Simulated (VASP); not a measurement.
Here is a VASP 6.6.1 calculation.

Contents of INCAR:

```
PREC = Accurate ; ENCUT = 400
EDIFF = 1E-6 ; ISMEAR = 1
SIGMA = 0.15 ; LREAL = F
LASPH = T ; NELM = 120
ALGO = Normal ; ISIF = 2
LWAVE = F ; LCHARG = T
LDIPOL = T ; IDIPOL = 3
DIPOL = 0.5 0.5 0.500 ; GGA = PE
LELF = T ; LVHAR = T
LVACPOTAV = T ; NBANDS = 36
GGA_COMPAT = F ; NELMDL = -8
```

KPOINTS

```
Automatic mesh
0
Gamma
  8 8 1
```

The input POSCAR:

```
Au
1.0
    2.8779245994      0.0000000000      0.0000000000
    1.4389622997      2.4923558133      0.0000000000
    0.0000000000      0.0000000000     21.3992623824
Au
5
Direct
    0.0000000000      0.0000000000      0.2803834961
    0.3333333333      0.3333333333      0.3901917480
    0.6666666667      0.6666666667      0.5000000000
    0.0000000000      0.0000000000      0.6098082520
    0.3333333333      0.3333333333      0.7196165039
```

Potentials or basis: VASP PAW PBE potentials, release 64 (Au).

The run is started by

```console
$ cat potpaw_PBE.64/Au/POTCAR > POTCAR
$ mpirun -np 1 vasp_std > vasp.out
```

(1) Predict the band gap on the k mesh.

(2) Predict the largest force.

Answers

(1) zero (an odd number of electrons rules out a gap without spin polarisation).

(2) 0.502 eV/Å.

Caveat: spin-orbit coupling is left out, which moves the levels of the heavy elements.

The PBE single point behind this (5 atoms in its input) took 71 s on one MPI rank of Intel Xeon (Emerald Rapids). The host was shared with other jobs, which can slow a run.
